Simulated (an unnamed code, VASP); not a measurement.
Be in VASP and in the unnamed code

The input INCAR:

```
SYSTEM = Be
PREC = Accurate
ENCUT = 520
EDIFF = 1E-6
ISMEAR = 0
SIGMA = 0.15
LREAL = .FALSE.
LASPH = .TRUE.
NELM = 60
ALGO = Fast
ISIF = 2
LWAVE = .FALSE.
LCHARG = .FALSE.
GGA = PE
IVDW = 12
NBANDS = 9
```

File KPOINTS:

```
Automatic mesh
0
G
  24 24 12
  0 0 0
```

The input POSCAR:

```
Be
1.0
    2.1588417127      0.0000000000      0.0000000000
   -1.0794208564      1.8696117660      0.0000000000
    0.0000000000      0.0000000000      3.4126027556
Be
2
Direct
    0.3176165720      0.6666666667      0.2500000000
    0.6823834280      0.3333333333      0.7500000000
```

Input for the unnamed code:

```yaml
crystal:
  lattice:
    - [2.1588417127, 0.0, 0.0]
    - [-1.0794208564, 1.869611766, 0.0]
    - [0.0, 0.0, 3.4126027556]
  atoms:
    - { symbol: Be, position: [0.317616572, 0.6666666667, 0.25] }
    - { symbol: Be, position: [0.682383428, 0.3333333333, 0.75] }
basis:
  ecutwfc: 520.0
kpoints:
  mp_grid: { grid: [24, 24, 12] }
hamiltonian:
  xc: pbe
  dispersion: d3bj
scf:
  occupations: { method: gaussian, width: 0.15 }
output:
  forces: true
  stress: true
  eigenvalues: true
  write_density: true
  write_potential: true
  elf: true
  volumetric_format: npy
```

Change from the starting cell: mode 4 frozen in at -0.035 Å, equal normal strain along x, y and z -0.0250.

Alike in both runs: task single point; functional PBE; dispersion D3(BJ); k mesh 24 × 24 × 12; occupations gaussian, width 0.15 eV; no spin polarisation.

|  | VASP | unnamed code |
| --- | --- | --- |
| version | VASP 6.6.1 | unnamed code |
| potentials or method | VASP PAW PBE potentials, release 64 (Be) | scalar-relativistic, plane waves, PAW |
| plane-wave cutoff (eV) | 520 | 520 |
| valence electrons in the cell | 4 | 4 |

```csv
,VASP,unnamed code,unnamed code less VASP
gap on the k mesh at the Fermi level (eV),none,none,-
pressure (GPa),11.9,11.7,-0.24
"traceless stress, the component that is largest in VASP (GPa)",2.99,2.98,-0.010
rms of the force components (eV/Å),0.173,0.173,+0.0001
```

Atom by atom the forces differ by 0.000 eV/Å (rms over components). A gap of «none» marks a metal or a gap that the smearing closes.

Time and hardware:

|  | VASP | unnamed code |
| --- | --- | --- |
| wall time | not given | 20 s |
| run on | 1 core | 1 thread |
| processor | Intel Xeon Platinum 8488C (Sapphire Rapids) | Arm Neoverse V1 |
| launch command | `mpirun -np 1 vasp_std > vasp.out` | `dft run input.yaml --threads 1 --pin off --max-ram 2048MiB --backend cpu --events-out ev --progress --plain --runs-dir out` |

Each run was timed once on a shared host, so it is rough. A time includes anything else that the run computed. The unnamed code was a development build. These times show the scale of the cost.
